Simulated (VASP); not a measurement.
A run of VASP 6.6.1 is set up as follows.

The input INCAR:

```
PREC = Accurate
ENCUT = 500
EDIFF = 1E-7
ISMEAR = -1
SIGMA = 0.05
LREAL = F
LASPH = T
NELM = 120
ALGO = Normal
ISIF = 3
LWAVE = F
LCHARG = F
GGA = B5
ALDAX = 1.0
AGGAX = 1.0
AGGAC = 1.0
ALDAC = 0.0
IVDW = 12
VDW_S6 = 1.0
VDW_S8 = 2.6996
VDW_A1 = 0.4298
VDW_A2 = 4.2359
IBRION = 2
NSW = 60
EDIFFG = -0.01
GGA_COMPAT = F
NELMIN = 4
```

The input KPOINTS:

```
regular mesh
0
Gamma
  7 7 7
```

The input POSCAR:

```
TaTe
1.0
    3.6169455900      0.0000000000      0.0000000000
    0.0000000000      3.6169455900      0.0000000000
    0.0000000000      0.0000000000      3.6169455900
Ta Te
1 1
Direct
    0.0000000000      0.0000000000      0.0000000000
    0.5000000000      0.5000000000      0.5000000000
```

Potentials or basis: VASP PAW PBE potentials, release 64 (Ta_pv, Te).

Launch:

```sh
$ cat potpaw_PBE.64/Ta_pv/POTCAR potpaw_PBE.64/Te/POTCAR > POTCAR
$ mpirun -np 1 vasp_std > vasp.out
```

Task: What does it give for the space group after relaxing (to 0.05 Å)?

Result: Pm-3m (No. 221).

Task: Predict the dispersion energy per atom.

Result: -1.626 eV.

Task: Estimate the relaxed cell.

Result: a = 3.385 Å, b = 3.385 Å, c = 3.385 Å, α = 90.00°, β = 90.00°, γ = 90.00°.

Task: Estimate the relaxed volume.

Result: 19.40 Å³/atom.

Step by step:
```
step  energy change (eV)  largest force (eV/Å)  pressure (GPa)  volume (Å³)
   1              0.0000                0.0000          -18.61        47.32
   2              0.5693                0.0000           58.54        30.88
   3             -0.5990                0.0000           -1.59        39.22
   4             -0.6009                0.0000           -0.47        38.92
   5             -0.6011                0.0000            0.13        38.77
   6             -0.6011                0.0000           -0.18        38.85
   7             -0.6011                0.0000            0.00        38.80
```

Caveat: the volume moved by over 15 % at a fixed basis, so the end points are rough; the PAW data sets were made with another functional, which shifts forces and pressure a little; pairwise dispersion overbinds metals, which lowers pressure and volume.

Run time: the BLYP+D3(BJ) cell relaxation behind this (2 atoms in its input) took 91 s on one MPI rank of AMD EPYC 9R14 (Zen 4). The host was shared, so the time is rough.
